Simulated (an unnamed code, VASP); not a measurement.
# BP: VASP beside the unnamed code

```
B P
1.0
     3.20932    0.00000    0.00000
    -1.60466    2.77935    0.00000
     0.00000    0.00000   23.80000
B P
1 1
Direct
  0.33333 0.66667 0.29412
  0.66667 0.33333 0.29412
```

Alike in both runs: functional revPBE; dispersion D3(BJ); k mesh 12 × 12 × 1; occupations gaussian, width 0.03 eV; no spin polarisation.

The unnamed code relaxed the structure, and its values are those at the end. VASP's run is a single point on that final structure, the one shown.

```csv
,VASP,unnamed code
version,VASP 6.6.1,unnamed code
potentials or method,"VASP PAW PBE potentials, release 64 (B, P)","scalar-relativistic, plane waves, PAW"
plane-wave cutoff (eV),420,420
valence electrons in the cell,8,8
```

```csv
,VASP,unnamed code,unnamed code less VASP
gap on the k mesh at the Fermi level (eV),0.93,0.92,-0.010
least direct gap on the mesh (eV),0.93,0.92,-0.010
```

VASP's potentials were made for PBE, not for revPBE. The unnamed code's warnings: slab cell height set, structure snapped to symmetry.

Time and hardware:

|  | VASP | unnamed code |
| --- | --- | --- |
| wall time | not given | 9.4 s |
| run on | 1 core | 4 threads |
| processor | Intel Xeon 8259CL | Intel Xeon at 2.7 GHz |
| launch command | `mpirun -np 1 vasp_std > vasp.out` | `dft run input.yaml --threads 4 --pin off --max-ram 12288MiB --backend cpu --events-out ev --progress --plain --runs-dir out` |

Each time is that of a single run on a shared host, so it is rough. The unnamed code's time covers its whole relaxation, of 4 steps. The unnamed code was a development build. These times show the scale of the cost.
